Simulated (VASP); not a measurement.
# Sb2AuSe2 (R3m) in VASP: single point with PBE

Aim: the single point of Sb2AuSe2 with PBE.

All numbers are computed with VASP 6.6.1; they aren't measurements. Logs are shortened: lines on timing, memory, paths and dates and some standing lists are left out, and cuts for length are marked.

## (1) The cell of the first run

Symmetry: R3m, No. 160, trigonal system. The conventional cell has a = 4.016 Å, b = 4.016 Å, c = 28.805 Å, α = 90.00°, β = 90.00°, γ = 120.00°. Within 3.8 Å of Sb (site symmetry 3m) lie 6 Se at 2.86 to 3.03 Å. Sb (site symmetry 3m) has 3 Au at 2.79 Å and 3 Se at 3.61 Å within 3.7 Å. Within 3.7 Å of Au (site symmetry 3m) lie 3 Sb at 2.79 Å and 3 Se at 2.85 Å. Se (site symmetry 3m) has 3 Au at 2.85 Å and 3 Sb at 3.03 Å within 3.8 Å. Within 3.8 Å of Se (site symmetry 3m) lie 6 Sb at 2.86 to 3.61 Å.

## (2) Single point, PBE

INCAR

```
PREC = Accurate
ENCUT = 500
EDIFF = 1E-6
ISMEAR = -1
SIGMA = 0.0391
LREAL = F
LASPH = T
NELM = 120
ALGO = Normal
ISIF = 2
LWAVE = F
LCHARG = F
GGA = PE
NBANDS = 24
GGA_COMPAT = F
```

KPOINTS

```
Automatic mesh
0
Gamma
  6 6 6
```

POSCAR

```
Sb2AuSe2
1.0
    2.0079144038      3.4778097647      0.0000000000
   -2.0079144038      3.4778097647      0.0000000000
    0.0000000000     -2.3185398431      9.6017370000
Sb Au Se
2 1 2
Direct
    0.3979171843      0.3979171843      0.1937515530
    0.5770556900      0.5770556900      0.7311670699
    0.1901480661      0.1901480661      0.5704441984
    0.7991318467      0.7991318467      0.3973955402
    1.0066472128      1.0066472128      1.0199416385
```

Potentials or basis: VASP PAW PBE potentials, release 64 (Sb, Au, Se).

Command:

```
> cat potpaw_PBE.64/Sb/POTCAR potpaw_PBE.64/Au/POTCAR potpaw_PBE.64/Se/POTCAR > POTCAR
> mpirun -np 1 vasp_std > vasp.out
```

OUTCAR:

```text
PREC = Accurate
   ENCUT = 500
   EDIFF = 1E-6
   ISMEAR = -1
   LREAL = F
   LASPH = T
   NELM = 120
   ISIF = 2
   GGA = PE

 ion  position               nearest neighbor table
   1  0.398  0.398  0.194-   5 2.86   5 2.86   5 2.86   4 3.03   4 3.03   4 3.03
   2  0.577  0.577  0.731-   3 2.79   3 2.79   3 2.79
   3  0.190  0.190  0.570-   2 2.79   2 2.79   2 2.79   4 2.85   4 2.85   4 2.85
   4  0.799  0.799  0.397-   3 2.85   3 2.85   3 2.85   1 3.03   1 3.03   1 3.03
   5  0.007  0.007  0.020-   1 2.86   1 2.86   1 2.86

  LATTYP: Found a trigonal (rhomboedric) cell.
 ALAT       =     9.8777011709
 COS(alpha) =     0.9173565157

  Lattice vectors:

 A1 = (  -2.0079144038,   1.1592699216,   9.6017370000)
 A2 = (   0.0000000000,  -2.3185398431,   9.6017370000)
 A3 = (   2.0079144038,   1.1592699216,   9.6017370000)

Analysis of symmetry for initial positions (statically):
=====================================================================
 Subroutine PRICEL returns:
 Original cell was already a primitive cell.

 Routine SETGRP: Setting up the symmetry group for a
 trigonal (rhombohedral) supercell.

 Subroutine GETGRP returns: Found  6 space group operations
 (whereof  6 operations were pure point group operations)
 out of a pool of 12 trial point group operations.

The static configuration has the point symmetry C_3v.

Analysis of symmetry for dynamics (positions and initial velocities):
=====================================================================
 Subroutine PRICEL returns:
 Original cell was already a primitive cell.

 Routine SETGRP: Setting up the symmetry group for a
 trigonal (rhombohedral) supercell.

 Subroutine GETGRP returns: Found  6 space group operations
 (whereof  6 operations were pure point group operations)
 out of a pool of 12 trial point group operations.

The dynamic configuration has the point symmetry C_3v.

 Subroutine INISYM returns: Found  6 space group operations
 (whereof  6 operations are pure point group operations),
 and found     1 'primitive' translations

----------------------------------------------------------------------------------------

                                     Primitive cell

  volume of cell :     134.1006

  direct lattice vectors                    reciprocal lattice vectors
     2.007914404  3.477809765  0.000000000     0.249014599  0.143768646  0.034715941
    -2.007914404  3.477809765  0.000000000    -0.249014599  0.143768646  0.034715941
     0.000000000 -2.318539843  9.601737000     0.000000000  0.000000000  0.104147822

  length of vectors
     4.015828808  4.015828808  9.877701171     0.289625431  0.289625431  0.104147822

  position of ions in fractional coordinates (direct lattice)
     0.397917184  0.397917184  0.193751553
     0.577055690  0.577055690  0.731167070
     0.190148066  0.190148066  0.570444198
     0.799131847  0.799131847  0.397395540
     0.006647213  0.006647213  0.019941639

  ion indices of the primitive-cell ions
   primitive index   ion index
                 1           1
                 2           2
                 3           3
                 4           4
                 5           5

----------------------------------------------------------------------------------------

 KPOINTS: Automatic mesh

Automatic generation of k-mesh.
 Grid dimensions read from file:
 generate k-points for:    6    6    6

 Generating k-lattice:

  Cartesian coordinates                     Fractional coordinates (reciprocal lattice)
     0.041502433  0.023961441  0.005785990     0.166666667  0.000000000  0.000000000
    -0.041502433  0.023961441  0.005785990     0.000000000  0.166666667  0.000000000
     0.000000000  0.000000000  0.017357970     0.000000000  0.000000000  0.166666667

  Length of vectors
     0.048270905  0.048270905  0.017357970

  Shift w.r.t. Gamma in fractional coordinates (k-lattice)
     0.000000000  0.000000000  0.000000000

 Subroutine IBZKPT returns following result:
 ===========================================

 Found     32 irreducible k-points:

 Following reciprocal coordinates:
            Coordinates               Weight
  0.000000  0.000000  0.000000      1.000000
  0.166667  0.000000  0.000000      6.000000
  0.333333  0.000000  0.000000      6.000000
  0.500000  0.000000 -0.000000      3.000000
  0.166667  0.166667  0.000000      6.000000
  0.333333  0.166667 -0.000000     12.000000
[... 16 lines left out ...]
  0.333333  0.333333  0.166667      6.000000
  0.500000  0.333333  0.166667     12.000000
 [... further k-points ...]
   k-points           NKPTS =     32   k-points in BZ     NKDIM =     32   number of bands    NBANDS=     24
   number of dos      NEDOS =    301   number of ions     NIONS =      5
   total plane-waves  NPLWV =  64800
   dimension x,y,z NGX =    30 NGY =   30 NGZ =   72
   dimension x,y,z NGXF=    60 NGYF=   60 NGZF=  144
   ions per type =               2   1   2
   NGX,Y,Z   is equivalent  to a cutoff of  12.42, 12.42, 12.12 a.u.
   NGXF,Y,Z  is equivalent  to a cutoff of  24.84, 24.84, 24.24 a.u.
 SYSTEM =  unknown system
   PREC   = accura    normal or accurate (medium, high low for compatibility)
   ISTART =      0    job   : 0-new  1-cont  2-samecut
   ICHARG =      2    charge: 1-file 2-atom 10-const
   ISPIN  =      1    spin polarized calculation?
   LNONCOLLINEAR =      F non collinear calculations
   LSORBIT =      F    spin-orbit coupling
   LASPH  =      T    aspherical Exc in radial PAW
   ENCUT  =  500.0 eV  36.75 Ry    6.06 a.u.   7.32  7.32 18.01*2*pi/ulx,y,z
   NELM   =    120;   NELMIN=  2; NELMDL= -5     # of ELM steps
   EDIFF  = 0.1E-05   stopping-criterion for ELM
   LREAL  =      F    real-space projection
   EDIFFG = 0.1E-04   stopping-criterion for IOM
   NSW    =      0    number of steps for IOM
   IBRION =     -1    ionic relax: 0-MD 1-quasi-New 2-CG
   NFREE  =      0    steps in history (QN), initial steepest desc. (CG)
   ISIF   =      2    stress and relaxation
   ISYM   =      2    0-nonsym 1-usesym 2-fastsym
   POTIM  = 0.5000    time-step for ionic-motion
   TEBEG  =    0.0;   TEEND  =   0.0 temperature during run
   PSTRESS=    0.0 pullay stress
   NELECT =      33.0000    total number of electrons
   NUPDOWN=      -1.0000    fix difference up-down
   EMIN   =  10.00;   EMAX   =-10.00  energy-range for DOS
   EFERMI =   0.00;   METHOD = LEGACY
   ISMEAR =    -1;   SIGMA  =   0.04  broadening in eV -4-tet -1-fermi 0-gaus
   EFERMI_NEDOS =   21; number of points for ismear=-14 and -15
   IALGO  =     38    algorithm
   IMIX   =      4    mixing-type and parameters
     AMIX     =   0.40;   BMIX     =  1.00
     AMIX_MAG =   1.60;   BMIX_MAG =  1.00
  volume/ion in A,a.u.               =      26.82       180.99
  Fermi-wavevector in a.u.,A,eV,Ry     =   1.025894  1.938659 14.319570  1.052459
  Thomas-Fermi vector in A             =   2.159758
   LORBIT       =      0    0 simple, 1 ext, 2 COOP (PROOUT), +10 PAW based schemes
   GGA     = PE    functional components
   LHFCALC =     F    Hartree Fock is set to
   AEXX    =    0.0000 exact exchange contribution
   IVDW    =     0    specifies the selected vdW correction
   LEPSILON=     F    determine dielectric tensor
   LRPA    =     F    only Hartree local field effects (RPA)
 non-spin polarized calculation
  energy-cutoff  :      500.00
  volume of cell :      134.10
 maximum number of plane-waves:      3461
 NGX is ok and might be reduce to    30

 number of electron      33.0000000 magnetization

 Free energy of the ion-electron system (eV)
  ---------------------------------------------------
  ext. energy  EPLUGINS =         0.00000000
  ---------------------------------------------------
  free energy    TOTEN  =       -18.91534902 eV

  energy without entropy =      -18.90371590  energy(sigma->0) =      -18.90953246

 E-fermi :   5.5448     XC(G=0):  -9.6752

 val. band max:        5.5054838917   @ k =   0.5000   0.1667   0.1667
 cond. band min:       5.5989662383   @ k =   0.0000   0.0000   0.3333
 fundamental gap:      0.0934823466
 Fermi energy:         5.5448249332

 k-point     1 :       0.0000    0.0000    0.0000
  band No.  band energies     occupation
      1      -8.5982      2.00000
      2      -7.7101      2.00000
      3      -4.9343      2.00000
      4      -2.8405      2.00000
      5       0.1570      2.00000
      6       0.3894      2.00000
[... 16 lines left out ...]
     23      10.1568      0.00000
     24      11.9262      0.00000

 k-point     2 :       0.1667    0.0000    0.0000
  band No.  band energies     occupation
      1      -8.3820      2.00000
      2      -7.5854      2.00000
      3      -4.6875      2.00000
      4      -3.0206      2.00000
      5       0.3582      2.00000
      6       0.4418      2.00000
[... 16 lines left out ...]
     23      10.9176      0.00000
     24      11.3627      0.00000

 k-point     3 :       0.3333    0.0000    0.0000
  band No.  band energies     occupation
      1      -7.8361      2.00000
      2      -7.3352      2.00000
      3      -4.0828      2.00000
      4      -3.5069      2.00000
      5       0.1018      2.00000
      6       0.2762      2.00000
[... 16 lines left out ...]
     23       9.8048      0.00000
     24      11.3008      0.00000

 k-point     4 :       0.5000    0.0000   -0.0000
  band No.  band energies     occupation
      1      -7.4032      2.00000
      2      -7.2789      2.00000
      3      -3.9473      2.00000
      4      -3.5881      2.00000
      5      -0.3313      2.00000
      6       0.1050      2.00000
[... 16 lines left out ...]
     23       9.6297      0.00000
     24      10.9974      0.00000

 k-point     5 :       0.1667    0.1667    0.0000
  band No.  band energies     occupation
      1      -8.3804      2.00000
      2      -7.5889      2.00000
      3      -4.6795      2.00000
      4      -3.0255      2.00000
      5       0.3115      2.00000
      6       0.4553      2.00000
[... 16 lines left out ...]
     23      10.8131      0.00000
     24      11.4787      0.00000

 k-point     6 :       0.3333    0.1667   -0.0000
  band No.  band energies     occupation
      1      -7.9953      2.00000
      2      -7.3962      2.00000
      3      -4.2555      2.00000
      4      -3.3390      2.00000
      5       0.2798      2.00000
      6       0.4254      2.00000
[... 16 lines left out ...]
     23      10.8172      0.00000
     24      11.2445      0.00000
[... 379 lines left out ...]
 k-point    21 :       0.5000    0.1667    0.1667
  band No.  band energies     occupation
      1      -7.4645      2.00000
      2      -7.2276      2.00000
      3      -3.8451      2.00000
      4      -3.6623      2.00000
      5      -0.1383      2.00000
      6       0.2960      2.00000
[... 16 lines left out ...]
     23      10.5408      0.00000
     24      12.0156      0.00000

 k-point    22 :      -0.3333    0.1667    0.1667
  band No.  band energies     occupation
      1      -7.4691      2.00000
      2      -7.2223      2.00000
      3      -3.7709      2.00000
      4      -3.7424      2.00000
      5      -0.0608      2.00000
      6       0.2912      2.00000
[... 16 lines left out ...]
     23      10.4330      0.00000
     24      11.8862      0.00000

 k-point    23 :       0.3333    0.3333    0.1667
  band No.  band energies     occupation
      1      -7.8284      2.00000
      2      -7.3464      2.00000
      3      -4.1065      2.00000
      4      -3.4552      2.00000
      5       0.0909      2.00000
      6       0.3523      2.00000
[... 16 lines left out ...]
     23      10.1342      0.00000
     24      11.3336      0.00000

 k-point    24 :       0.5000    0.3333    0.1667
  band No.  band energies     occupation
      1      -7.4644      2.00000
      2      -7.2277      2.00000
      3      -3.8328      2.00000
      4      -3.6775      2.00000
      5      -0.1379      2.00000
      6       0.3399      2.00000
[... 16 lines left out ...]
     23      10.4475      0.00000
     24      11.9440      0.00000

 [... further k-points ...]

------------------------ aborting loop because EDIFF is reached ----------------------------------------

  FORCE on cell =-STRESS in cart. coord.  units (eV):
  Direction    XX          YY          ZZ          XY          YZ          ZX
  --------------------------------------------------------------------------------------
  -------------------------------------------------------------------------------------
  Total       -0.9607605     -0.9607605     -2.9731537      0.0000000     -0.0000000      0.0000000
  in kB      -11.4787578    -11.4787578    -35.5219764      0.0000000     -0.0000000      0.0000000
  external PRESSURE =     -19.4931640 kB  Pullay stress =       0.0000000 kB

 VOLUME and BASIS-vectors are now :
 -----------------------------------------------------------------------------
  energy-cutoff  :      500.00
  volume of cell :      134.10
      direct lattice vectors                 reciprocal lattice vectors
     2.007914404  3.477809765  0.000000000     0.249014599  0.143768646  0.034715941
    -2.007914404  3.477809765  0.000000000    -0.249014599  0.143768646  0.034715941
     0.000000000 -2.318539843  9.601737000     0.000000000  0.000000000  0.104147822

 POSITION                                       TOTAL-FORCE (eV/Angst)
 -----------------------------------------------------------------------------------
      0.00000      2.31854      1.86035         0.000000      0.000000      0.031532
      0.00000      2.31854      7.02047         0.000000     -0.000000     -0.001853
      0.00000     -0.00000      5.47726         0.000000      0.000000      0.000430
      0.00000      4.63708      3.81569         0.000000     -0.000000     -0.012302
      0.00000     -0.00000      0.19147         0.000000     -0.000000     -0.017807
 -----------------------------------------------------------------------------------
    total drift:                               -0.000000      0.000014      0.000506

  FREE ENERGIE OF THE ION-ELECTRON SYSTEM (eV)
  ---------------------------------------------------
  free  energy   TOTEN  =       -18.9153490188 eV

  energy  without entropy=      -18.9037158975  energy(sigma->0) =      -18.90953246
```

It took 100 s on 1 thread of Intel Xeon (Emerald Rapids), shared host; peak memory 0.3 GiB.

Results:

| Property | Result |
| --- | --- |
| Free energy | -18.9153 eV |
| Pressure | -1.9 GPa |
| Largest force | 0.032 eV/Å |
| Band gap on the k mesh | zero (an odd number of electrons rules out a gap without spin polarisation) |

Forces on the atoms (eV/Å):
```
Sb   0.000  0.000  0.032
Sb   0.000  0.000 -0.002
Au   0.000  0.000  0.000
Se   0.000  0.000 -0.012
Se   0.000  0.000 -0.018
```

Stress tensor (GPa, compression positive):
```
-1.15  0.00  0.00
 0.00 -1.15  0.00
 0.00  0.00 -3.55
```

Caveat: spin-orbit coupling is left out, which moves the levels of the heavy elements; an odd number of electrons without spin polarisation forces a metal; a magnetic or distorted state may lie lower.

The gap in the log of VASP goes by the Fermi energy; the results here count the filled bands.